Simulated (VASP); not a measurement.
# ZrBrCl in VASP: further runs, part 2 of 2

VASP 6.6.1. The steps go on from the part before.

### Step 4. Single point, PBE

This run uses another cell than the first one.

INCAR

```
SYSTEM = ZrBrCl
  PREC = Accurate
  ENCUT = 400
  EDIFF = 1E-6
  ISMEAR = -1
  SIGMA = 0.15
  LREAL = .False.
  LASPH = .True.
  NELM = 120
  ALGO = Normal
  ISIF = 2
  LWAVE = .False.
  LCHARG = .True.
  LDIPOL = .True.
  IDIPOL = 3
  DIPOL = 0.5 0.5 0.271
  GGA = PE
  LELF = .True.
  LVHAR = .True.
  LVACPOTAV = .True.
  NBANDS = 20
  GGA_COMPAT = .False.
  NELMDL = -8
```

KPOINTS

```
Automatic mesh
0
Gamma
  18 18 1
  0 0 0
```

POSCAR

```
ZrBrCl
1.0
    3.4261470465      0.0000002404      0.0000000000
   -1.7130737315      2.9671302592      0.0000000000
    0.0000000000      0.0000000000     31.1927135339
Zr Br Cl
1 1 1
Direct
    0.0000000000      0.0000000000      0.2695380406
    0.6666666667      0.3333333333      0.3314812289
    0.3333333333      0.6666666667      0.2130169954
```

Potentials or basis: VASP PAW PBE potentials, release 64 (Zr_sv, Br, Cl).

Started as:

```sh
cat potpaw_PBE.64/Zr_sv/POTCAR potpaw_PBE.64/Br/POTCAR potpaw_PBE.64/Cl/POTCAR > POTCAR
mpirun -np 1 vasp_std > vasp.out
```

OUTCAR:

```text
SYSTEM = ZrBrCl
   PREC = Accurate
   ENCUT = 400
   EDIFF = 1E-6
   ISMEAR = -1
   LREAL = .False.
   LASPH = .True.
   NELM = 120
   ISIF = 2
   GGA = PE
   NELMDL = -8

 ion  position               nearest neighbor table
   1  0.000  0.000  0.270-   3 2.65   3 2.65   3 2.65   2 2.77   2 2.77   2 2.77
   2  0.667  0.333  0.331-   1 2.77   1 2.77   1 2.77
   3  0.333  0.667  0.213-   1 2.65   1 2.65   1 2.65

  LATTYP: Found a hexagonal cell.
 ALAT       =     3.4261470465
 C/A-ratio  =     9.1043125443

  Lattice vectors:

 A1 = (   3.4261470465,   0.0000002404,   0.0000000000)
 A2 = (  -1.7130737315,   2.9671302592,   0.0000000000)
 A3 = (   0.0000000000,   0.0000000000,  31.1927135339)

Analysis of symmetry for initial positions (statically):
=====================================================================
 Subroutine PRICEL returns:
 Original cell was already a primitive cell.

 Routine SETGRP: Setting up the symmetry group for a
 hexagonal supercell.

 Subroutine GETGRP returns: Found  6 space group operations
 (whereof  6 operations were pure point group operations)
 out of a pool of 24 trial point group operations.
[... 161 lines left out ...]
  ext. energy  EPLUGINS =         0.00000000
  ---------------------------------------------------
  free energy    TOTEN  =       -16.17546575 eV

  energy without entropy =      -16.08570549  energy(sigma->0) =      -16.13058562

 E-fermi :  -1.8332     XC(G=0):  -2.4743

 val. band max:       -1.9480834844   @ k =   0.1667   0.1667   0.0000
 cond. band min:      -1.7934425332   @ k =   0.1667   0.1111   0.0000
 fundamental gap:      0.1546409512
 Fermi energy:        -1.8332317310

 k-point     1 :       0.0000    0.0000    0.0000
  band No.  band energies     occupation
      1     -51.5681      2.00000
      2     -29.7309      2.00000
      3     -29.4142      2.00000
      4     -29.4142      2.00000
      5     -19.2141      2.00000
      6     -18.7509      2.00000
[... 541 lines left out ...]
     19       3.7135      0.00000
     20       4.7441      0.00000

 [... further k-points ...]
[... 5 lines left out ...]
  --------------------------------------------------------------------------------------
  -------------------------------------------------------------------------------------
  Total       -0.0293422     -0.0293422     -0.0069146      0.0000000      0.0000000     -0.0000000
  in kB       -0.1482541     -0.1482541     -0.0349367      0.0000000      0.0000000     -0.0000000
  external PRESSURE =      -0.1104817 kB  Pullay stress =       0.0000000 kB

 VOLUME and BASIS-vectors are now :
 -----------------------------------------------------------------------------
  energy-cutoff  :      400.00
  volume of cell :      317.10
      direct lattice vectors                 reciprocal lattice vectors
     3.426147047  0.000000240  0.000000000     0.291873042  0.168513006  0.000000000
    -1.713073731  2.967130259  0.000000000    -0.000000024  0.337025972  0.000000000
     0.000000000  0.000000000 31.192713534     0.000000000  0.000000000  0.032058769

 POSITION                                       TOTAL-FORCE (eV/Angst)
 -----------------------------------------------------------------------------------
      0.00000      0.00000      8.40762         0.000000      0.000000      0.004497
      1.71307      0.98904     10.33980         0.000000      0.000000      0.009798
     -0.00000      1.97809      6.64458        -0.000000     -0.000000     -0.014295
 -----------------------------------------------------------------------------------
    total drift:                                0.000000     -0.000000     -0.000540

  FREE ENERGIE OF THE ION-ELECTRON SYSTEM (eV)
  ---------------------------------------------------
  free  energy   TOTEN  =       -16.1754657538 eV

  energy  without entropy=      -16.0857054898  energy(sigma->0) =      -16.13058562

 vacuum level on the upper side and lower side of the slab         2.110         2.460
```

OSZICAR:

```text
N       E                     dE             d eps       ncg     rms          rms(c)
DAV:   1     0.171563893623E+03    0.17156E+03   -0.10038E+04  1968   0.791E+02
DAV:   2     0.561445646854E+01   -0.16595E+03   -0.16200E+03  2060   0.199E+02
DAV:   3    -0.163149201099E+02   -0.21929E+02   -0.21813E+02  2620   0.658E+01
[... 17 lines left out ...]
DAV:  21    -0.161754398091E+02   -0.25734E-04   -0.51010E-07  1640   0.200E-03    0.822E-04
DAV:  22    -0.161754561287E+02   -0.16320E-04   -0.37504E-07  1568   0.144E-03    0.529E-04
DAV:  23    -0.161754613930E+02   -0.52643E-05   -0.22403E-07  1588   0.958E-04    0.358E-04
DAV:  24    -0.161754648485E+02   -0.34555E-05   -0.10443E-07  1488   0.708E-04    0.160E-04
DAV:  25    -0.161754657538E+02   -0.90526E-06   -0.16367E-08  1388   0.329E-04
   1 F= -.16175466E+02 E0= -.16130586E+02  d E =-.897603E-01
```

Wall time 8.1 min (1 thread of Intel Xeon 8481C, shared host); peak memory 0.45 GiB.

Results:

- Free energy: -16.1755 eV
- Largest force: 0.014 eV/Å
- Band gap on the k mesh: zero (bands 13 and 14 overlap by 0.69 eV)

Forces in eV/Å, atoms in the order of the input:
```
Zr   0.000  0.000  0.004
Br   0.000  0.000  0.010
Cl   0.000  0.000 -0.014
```

### Step 5. The runs side by side

```csv
spin,cell,k mesh,smearing,gap on the mesh (eV),largest force (eV/Å)
off,"a = 3.908, b = 3.908, c = 17.000 Å, angles 90.0, 90.0, 120.0°, 3 atoms, atomic positions A",6 × 6 × 1,gaussian 0.1 eV,none,0.66
collinear,"a = 3.423, b = 3.423, c = 29.726 Å, angles 90.0, 90.0, 120.0°, 3 atoms, atomic positions B",6 × 6 × 1,gaussian 0.1 eV,none,0.02
off,"a = 3.426, b = 3.426, c = 31.193 Å, angles 90.0, 90.0, 120.0°, 3 atoms, atomic positions C",18 × 18 × 1,fermi-dirac 0.15 eV,none,0.01
```

Alike in all rows: task single point; level PBE; potentials or basis VASP PAW PBE potentials, release 64 (Zr_sv, Br, Cl); cutoff (eV) 400.

Absolute energies hang on the potentials; compare differences alone.

The gap in the log of VASP goes by the Fermi energy; the results here count the filled bands.